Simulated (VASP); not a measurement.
Wanted: the native input for a VASP 6.6.1 run.

```yaml
Task: single point
Functional: PBE
Potentials_or_basis: VASP PAW PBE potentials, release 64 (Mg, O)
Cutoff: 520 eV
k_mesh: 16 × 16 × 16
Occupations: fermi-dirac, width 0.05 eV
Spin: no spin polarisation
Dipole_correction: no
Further_INCAR_settings: ALGO = Normal; EDIFF = 1e-06; NBANDS = 11
```

The structure of MgO (rocksalt type) lies in POSCAR:

```
MgO
1.0
    0.0000000000      2.1686333687      2.1686333687
    2.1686333687      0.0000000000      2.1686333687
    2.1686333687      2.1686333687      0.0000000000
Mg O
1 1
Direct
    0.0000000000      0.0000000000      0.0000000000
    0.5000000000      0.5000000000      0.5000000000
```

This cell differs from its parent crystal: volume scaled by 1.06.

The input as run:

INCAR

```
ALGO = Normal
EDIFF = 1E-6
ENCUT = 520
GGA = PE
ISIF = 2
ISMEAR = -1
LASPH = True
LCHARG = False
LREAL = False
LWAVE = False
NBANDS = 11
NELM = 60
PREC = Accurate
SIGMA = 0.05
```

KPOINTS

```
k-points
0
Gamma
  16 16 16
```

Potentials or basis: VASP PAW PBE potentials, release 64 (Mg, O).

Launch:

```console
$ cat potpaw_PBE.64/Mg/POTCAR potpaw_PBE.64/O/POTCAR > POTCAR
$ mpirun -np 1 vasp_std > vasp.out
```

It gave:

```json
{
 "Pressure": "-8.5 GPa",
 "Band gap on the k mesh": "3.92 eV, direct"
}
```

It took 16 s on 1 thread of Intel Xeon 6975P-C, on a shared host, peak memory 0.16 GiB.
